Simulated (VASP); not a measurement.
Crystal: Al3InSb4.

```xyz
8
Lattice="-3.1340 3.1340 6.2623 3.1340 -3.1340 6.2623 3.1340 3.1340 -6.2623" Properties=species:S:1:pos:R:3 pbc="T T T"
Al    0.0000    3.1340    3.1311
Al    0.0000    0.0000    6.2623
Al    3.1340    0.0000    3.1311
Sb    1.5009   -1.5009    4.6439
Sb    1.5009    1.5009    7.8807
Sb   -1.5009    1.5009    4.6439
Sb    1.6331    1.6331    1.6184
In    0.0000    0.0000    0.0000
```

Base run:

```yaml
Program: VASP 6.6.1
Functional: PBE
Potentials_or_basis: VASP PAW PBE potentials, release 64 (Al, Sb, In_d)
Cutoff: 500 eV
k_mesh: 6 × 6 × 6
Occupations: fermi-dirac, width 0.02 eV
Spin: no spin polarisation
```

Its results: band gap on the k mesh 0.97 eV (least direct gap 0.98 eV); pressure 1.4 GPa; largest force 0.029 eV/Å.

Q: The run is repeated on the same cell with these changes: functional from PBE to r2SCAN; cutoff from 500 eV to 550 eV. What comes out?

A: Band gap on the k mesh 1.30 eV (least direct gap 1.49 eV); pressure 0.1 GPa; largest force 0.009 eV/Å.

Caveats: spin-orbit coupling is left out, which moves the levels of the heavy elements; the PAW data sets were made with another functional, which shifts forces and pressure a little (at least some runs).

A k mesh can miss the band edges.

Wall times with 8 atoms in the input: PBE single point, 6.3 min; r2SCAN single point, 40 min. They ran on one MPI rank of virtual AMD Turin. Launch command: `mpirun -np 1 vasp_std > vasp.out`. This isn't a like-for-like benchmark. The hosts were shared with other jobs.
